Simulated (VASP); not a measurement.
# WO (F-43m) in VASP: single point with r2SCAN+U

Aim: the single point of WO with r2SCAN+U.

Everything below comes from runs of VASP 6.6.1. Logs are shortened: lines on timing, memory, paths and dates and some standing lists are left out, and cuts for length are marked.

### 1 The cell of the first run

The structure is cubic, space group F-43m (No. 216). The conventional cell has a = 4.953 Å, b = 4.953 Å, c = 4.953 Å, α = 90.00°, β = 90.00°, γ = 90.00°. Within 2.8 Å of W (site symmetry -43m) lie 4 O at 2.14 Å. Within 2.8 Å of O (site symmetry -43m) lie 4 W at 2.14 Å.

### 2 Single point, r2SCAN+U, collinear spin

The input, POSCAR:

```
WO
1.0
    0.0000000000      2.4765763101      2.4765763101
    2.4765763101      0.0000000000      2.4765763101
    4.9531526201      4.9531526201      0.0000000000
W O
2 2
Direct
    0.0000000000      1.0000000000      1.0000000000
    0.0000000000      1.0000000000      0.5000000000
    0.2500000000      0.2500000000      0.1250000000
    0.2500000000      0.2500000000      0.6250000000
```

The input, INCAR.step1:

```
SYSTEM = WO
PREC = Accurate ; ENCUT = 520
ISMEAR = 0 ; SIGMA = 0.02
LREAL = .FALSE. ; LASPH = .TRUE.
NELM = 150 ; ISPIN = 2
MAGMOM = 1 -1 0 0 ; LMAXMIX = 4
LDAU = .TRUE. ; LDAUTYPE = 2
LDAUL = 2 -1 ; LDAUU = 6.2 0
LDAUJ = 0 0 ; NBANDS = 32
GGA = PE ; ALGO = Normal
EDIFF = 1E-4 ; LWAVE = .TRUE.
LCHARG = .FALSE.
```

The input, INCAR.step2:

```
SYSTEM = WO
PREC = Accurate ; ENCUT = 520
EDIFF = 1E-7 ; ISMEAR = 0
SIGMA = 0.02 ; LREAL = .FALSE.
LASPH = .TRUE. ; NELM = 150
ALGO = Normal ; ISIF = 2
LWAVE = .FALSE. ; LCHARG = .FALSE.
ISPIN = 2 ; MAGMOM = 1 -1 0 0
LORBIT = 11 ; LMAXMIX = 4
LDAU = .TRUE. ; LDAUTYPE = 2
LDAUL = 2 -1 ; LDAUU = 6.2 0
LDAUJ = 0 0 ; LDAUPRINT = 1
METAGGA = R2SCAN ; LMIXTAU = .TRUE.
NBANDS = 32 ; ISTART = 1
```

The input, KPOINTS:

```
regular mesh
0
G
  10 10 5
  0 0 0
```

Potentials or basis: VASP PAW PBE potentials, release 64 (W_sv, O).

Command:

```sh
$ cat potpaw_PBE.64/W_sv/POTCAR potpaw_PBE.64/O/POTCAR > POTCAR
$ cp INCAR.step1 INCAR
$ mpirun -np 1 vasp_std > vasp.out
$ cp INCAR.step2 INCAR
$ mpirun -np 1 vasp_std > vasp.out
```

OUTCAR:

```text
SYSTEM = WO
   PREC = Accurate
   ENCUT = 520
   EDIFF = 1E-7
   ISMEAR = 0
   LREAL = .FALSE.
   LASPH = .TRUE.
   NELM = 150
   ISIF = 2
   ISPIN = 2
   LORBIT = 11
   METAGGA = R2SCAN
   ISTART = 1

 ion  position               nearest neighbor table
   1  0.000  0.000  0.000-   4 2.14   3 2.14   3 2.14   3 2.14
   2  0.000  0.000  0.500-   3 2.14   4 2.14   4 2.14   4 2.14
   3  0.250  0.250  0.125-   2 2.14   1 2.14   1 2.14   1 2.14
   4  0.250  0.250  0.625-   1 2.14   2 2.14   2 2.14   2 2.14

  LATTYP: Found a trigonal (rhomboedric) cell.
 ALAT       =     6.0663482687
 COS(alpha) =     0.8333333333

  Lattice vectors:

 A1 = (   4.9531526201,   2.4765763100,  -2.4765763101)
 A2 = (   2.4765763100,   2.4765763100,  -4.9531526202)
 A3 = (   2.4765763100,   4.9531526201,  -2.4765763101)

Analysis of symmetry for initial positions (statically):
=====================================================================
 Subroutine PRICEL returns following result:

  LATTYP: Found a face centered cubic cell.
 ALAT       =     4.9531526202
[... 12 lines left out ...]
 Subroutine GETGRP returns: Found  6 space group operations
 (whereof  6 operations were pure point group operations)
 out of a pool of 12 trial point group operations.

The static configuration has the point symmetry C_3v.

Analysis of symmetry for dynamics (positions and initial velocities):
=====================================================================
 Subroutine PRICEL returns following result:

  LATTYP: Found a face centered cubic cell.
 ALAT       =     4.9531526202
[... 12 lines left out ...]
 Subroutine GETGRP returns: Found  6 space group operations
 (whereof  6 operations were pure point group operations)
 out of a pool of 12 trial point group operations.

The dynamic configuration has the point symmetry C_3v.

Analysis of structural, dynamic, and magnetic symmetry:
=====================================================================
 Subroutine PRICEL returns following result:

  LATTYP: Found a face centered cubic cell.
 ALAT       =     4.9531526202
[... 12 lines left out ...]
 Subroutine GETGRP returns: Found  6 space group operations
 (whereof  6 operations were pure point group operations)
 out of a pool of 12 trial point group operations.

The overall configuration has the point symmetry C_3v.

 Subroutine INISYM returns: Found  6 space group operations
 (whereof  6 operations are pure point group operations),
 and found     2 'primitive' translations

----------------------------------------------------------------------------------------

                                     Primitive cell

  volume of cell :      30.3798

  direct lattice vectors                    reciprocal lattice vectors
     0.000000000  2.476576310  2.476576310    -0.201891619  0.201891619  0.201891619
     2.476576310  0.000000000  2.476576310     0.201891619 -0.201891619  0.201891619
     2.476576310  2.476576310  0.000000000     0.201891619  0.201891619 -0.201891619

  length of vectors
     3.502407806  3.502407806  3.502407806     0.349686541  0.349686541  0.349686541

  position of ions in fractional coordinates (direct lattice)
     0.000000000  0.000000000  0.000000000
     0.250000000  0.250000000  0.250000000

  ion indices of the primitive-cell ions
   primitive index   ion index
                 1           1
                 2           3

----------------------------------------------------------------------------------------

[... 150 lines left out ...]
  0.0002 -0.0002 -0.0010  0.1601 -0.0017
 -0.0000  0.0017 -0.0000 -0.0017  0.0295

 occupancies and eigenvectors

  o =  0.0294  v =  0.0000  0.0000  0.0000  0.0000  0.0000 -0.0000  0.0130 -0.0001 -0.0130 -0.9998      0.0000  0.0000  0.0000  0.0000  0.0000  0.0000  0.0000  0.0000  0.0000  0.0000
  o =  0.0294  v =  0.0000  0.0000  0.0000  0.0000  0.0000 -0.0150 -0.0075 -0.9998 -0.0075  0.0001      0.0000  0.0000  0.0000  0.0000  0.0000  0.0000  0.0000  0.0000  0.0000  0.0000
  o =  0.1597  v =  0.0000  0.0000  0.0000  0.0000  0.0000  0.5774 -0.5774 -0.0000 -0.5774 -0.0000      0.0000  0.0000  0.0000  0.0000  0.0000  0.0000  0.0000  0.0000  0.0000  0.0000
  o =  0.1603  v =  0.0000  0.0000  0.0000  0.0000  0.0000  0.8164  0.4082 -0.0184  0.4082  0.0000      0.0000  0.0000  0.0000  0.0000  0.0000  0.0000  0.0000  0.0000  0.0000  0.0000
  o =  0.1603  v =  0.0000  0.0000  0.0000  0.0000  0.0000  0.0000 -0.7070 -0.0000  0.7070 -0.0184      0.0000  0.0000  0.0000  0.0000  0.0000  0.0000  0.0000  0.0000  0.0000  0.0000
  o =  0.2601  v =  0.8165  0.4083  0.0016  0.4082 -0.0000  0.0000  0.0000  0.0000  0.0000  0.0000      0.0000  0.0000  0.0000  0.0000  0.0000  0.0000  0.0000  0.0000  0.0000  0.0000
  o =  0.2601  v = -0.0000  0.7071 -0.0000 -0.7071 -0.0016  0.0000  0.0000  0.0000  0.0000  0.0000      0.0000  0.0000  0.0000  0.0000  0.0000  0.0000  0.0000  0.0000  0.0000  0.0000
  o =  0.3253  v = -0.5774  0.5774 -0.0000  0.5774  0.0000  0.0000  0.0000  0.0000  0.0000  0.0000      0.0000  0.0000  0.0000  0.0000  0.0000  0.0000  0.0000  0.0000  0.0000  0.0000
  o =  0.8294  v =  0.0000  0.0011  0.0000 -0.0011  1.0000  0.0000  0.0000  0.0000  0.0000  0.0000      0.0000  0.0000  0.0000  0.0000  0.0000  0.0000  0.0000  0.0000  0.0000  0.0000
  o =  0.8294  v =  0.0013  0.0006 -1.0000  0.0006  0.0000  0.0000  0.0000  0.0000  0.0000  0.0000      0.0000  0.0000  0.0000  0.0000  0.0000  0.0000  0.0000  0.0000  0.0000  0.0000

atom =   2  type =  1  l = 2

 onsite density matrix

spin component  1

  0.1601  0.0002 -0.0020  0.0002 -0.0000
  0.0002  0.1601 -0.0010 -0.0002  0.0017
 -0.0020 -0.0010  0.0295 -0.0010  0.0000
  0.0002 -0.0002 -0.0010  0.1601 -0.0017
 -0.0000  0.0017  0.0000 -0.0017  0.0295

spin component  2

  0.2818 -0.0217 -0.0007 -0.0217 -0.0000
 -0.0217  0.2818 -0.0004  0.0217  0.0006
 -0.0007 -0.0004  0.8294 -0.0004  0.0000
 -0.0217  0.0217 -0.0004  0.2818 -0.0006
 -0.0000  0.0006  0.0000 -0.0006  0.8294

 occupancies and eigenvectors

  o =  0.0294  v = -0.0000 -0.0130 -0.0000  0.0130  0.9998  0.0000  0.0000  0.0000  0.0000  0.0000      0.0000  0.0000  0.0000  0.0000  0.0000  0.0000  0.0000  0.0000  0.0000  0.0000
  o =  0.0294  v =  0.0150  0.0075  0.9998  0.0075  0.0000  0.0000  0.0000  0.0000  0.0000  0.0000      0.0000  0.0000  0.0000  0.0000  0.0000  0.0000  0.0000  0.0000  0.0000  0.0000
  o =  0.1597  v =  0.5774 -0.5774 -0.0000 -0.5774  0.0000  0.0000  0.0000  0.0000  0.0000  0.0000      0.0000  0.0000  0.0000  0.0000  0.0000  0.0000  0.0000  0.0000  0.0000  0.0000
  o =  0.1603  v = -0.8164 -0.4082  0.0184 -0.4082  0.0000  0.0000  0.0000  0.0000  0.0000  0.0000      0.0000  0.0000  0.0000  0.0000  0.0000  0.0000  0.0000  0.0000  0.0000  0.0000
  o =  0.1603  v =  0.0000  0.7070 -0.0000 -0.7070  0.0184  0.0000  0.0000  0.0000  0.0000  0.0000      0.0000  0.0000  0.0000  0.0000  0.0000  0.0000  0.0000  0.0000  0.0000  0.0000
  o =  0.2601  v =  0.0000  0.0000  0.0000  0.0000  0.0000  0.8165  0.4083  0.0016  0.4082 -0.0000      0.0000  0.0000  0.0000  0.0000  0.0000  0.0000  0.0000  0.0000  0.0000  0.0000
  o =  0.2601  v =  0.0000  0.0000  0.0000  0.0000  0.0000 -0.0000  0.7071 -0.0000 -0.7071 -0.0016      0.0000  0.0000  0.0000  0.0000  0.0000  0.0000  0.0000  0.0000  0.0000  0.0000
  o =  0.3253  v =  0.0000  0.0000  0.0000  0.0000  0.0000  0.5774 -0.5774  0.0000 -0.5774 -0.0000      0.0000  0.0000  0.0000  0.0000  0.0000  0.0000  0.0000  0.0000  0.0000  0.0000
  o =  0.8294  v =  0.0000  0.0000  0.0000  0.0000  0.0000  0.0000  0.0011  0.0000 -0.0011  1.0000      0.0000  0.0000  0.0000  0.0000  0.0000  0.0000  0.0000  0.0000  0.0000  0.0000
  o =  0.8294  v =  0.0000  0.0000  0.0000  0.0000  0.0000 -0.0013 -0.0006  1.0000 -0.0006 -0.0000      0.0000  0.0000  0.0000  0.0000  0.0000  0.0000  0.0000  0.0000  0.0000  0.0000

 number of electron      40.0000009 magnetization       0.0000000

 Free energy of the ion-electron system (eV)
  ---------------------------------------------------
  ext. energy  EPLUGINS =         0.00000000
  ---------------------------------------------------
  free energy    TOTEN  =      -105.74772318 eV

  energy without entropy =     -105.74772318  energy(sigma->0) =     -105.74772318

 E-fermi :   7.5703     XC(G=0): -12.1397

 val. band max:        7.3873692285   @ k =  -0.2000  -0.3000   0.2000
 cond. band min:       8.6674952013   @ k =  -0.3000   0.3000   0.0000
 fundamental gap:      1.2801259728
 Fermi energy:         7.5702653367

 spin component 1

 k-point     1 :       0.0000    0.0000    0.0000
  band No.  band energies     occupation
      1     -70.9801      1.00000
      2     -69.8936      1.00000
      3     -34.6422      1.00000
      4     -34.6075      1.00000
      5     -34.6073      1.00000
      6     -33.0602      1.00000
[... 1673 lines left out ...]
     31      18.8054      0.00000
     32      18.9830      0.00000

 [... further k-points ...]
[... 5 lines left out ...]
  --------------------------------------------------------------------------------------
  -------------------------------------------------------------------------------------
  Total       -3.5796295     -3.5796295     -3.5796295      0.0699452     -0.0699452     -0.0699452
  in kB      -94.3916377    -94.3916377    -94.3916377      1.8443934     -1.8443934     -1.8443934
  external PRESSURE =     -94.3916377 kB  Pullay stress =       0.0000000 kB

 VOLUME and BASIS-vectors are now :
 -----------------------------------------------------------------------------
  energy-cutoff  :      520.00
  volume of cell :       60.76
      direct lattice vectors                 reciprocal lattice vectors
     0.000000000  2.476576310  2.476576310    -0.201891619  0.201891619  0.201891619
     2.476576310  0.000000000  2.476576310     0.201891619 -0.201891619  0.201891619
     4.953152620  4.953152620  0.000000000     0.100945809  0.100945809 -0.100945809

 POSITION                                       TOTAL-FORCE (eV/Angst)
 -----------------------------------------------------------------------------------
      0.00000      0.00000      0.00000         0.260171      0.260171     -0.260171
      2.47658      2.47658      0.00000         0.260171      0.260171     -0.260171
      1.23829      1.23829      1.23829        -0.260171     -0.260171      0.260171
      3.71486      3.71486      1.23829        -0.260171     -0.260171      0.260171
 -----------------------------------------------------------------------------------
    total drift:                               -0.000450     -0.000450      0.000815

  FREE ENERGIE OF THE ION-ELECTRON SYSTEM (eV)
  ---------------------------------------------------
  free  energy   TOTEN  =      -105.7477231808 eV

  energy  without entropy=     -105.7477231808  energy(sigma->0) =     -105.74772318

 total charge

# of ion       s       p       d       tot
------------------------------------------
    1        2.269   6.211   3.006  11.486
    2        2.269   6.211   3.006  11.486
    3        1.572   3.517   0.000   5.089
    4        1.572   3.517   0.000   5.089
--------------------------------------------------
tot          7.682  19.457   6.012  33.151

 magnetization (x)

# of ion       s       p       d       tot
------------------------------------------
    1        0.046   0.029   1.949   2.023
    2       -0.046  -0.029  -1.949  -2.023
    3        0.004   0.021   0.000   0.025
    4       -0.004  -0.021   0.000  -0.025
--------------------------------------------------
tot          0.000   0.000   0.000   0.000
```

Wall time 9.9 min (1 thread of Intel Xeon 6975P-C (Granite Rapids), shared host); peak memory 0.36 GiB.

What came out:

* Free energy: -105.7477 eV
* Pressure: -9.4 GPa
* Band gap on the k mesh: 1.28 eV
* Net moment: 0.00 μB per cell
* Site moments: W +2.02, -2.02; O +0.03, -0.03 μB
* Valence electrons inside the program's atomic spheres: W 11.49; O 5.09

Stress tensor (GPa, compression positive):
```
-9.44  0.18 -0.18
 0.18 -9.44 -0.18
-0.18 -0.18 -9.44
```

Eigenvalues of the final occupation matrices:
```tsv
site	spin	trace	eigenvalues
site 1 d	1	2.50	0.26 0.26 0.33 0.83 0.83
site 1 d	2	0.54	0.03 0.03 0.16 0.16 0.16
site 2 d	1	0.54	0.03 0.03 0.16 0.16 0.16
site 2 d	2	2.50	0.26 0.26 0.33 0.83 0.83
```

Caveat: the cell stands under tension; the PAW data sets were made with another functional, which shifts forces and pressure a little; spin-orbit coupling is left out, which moves the levels of the heavy elements; an odd mesh through Γ misses points on the zone boundary, where band edges can lie.
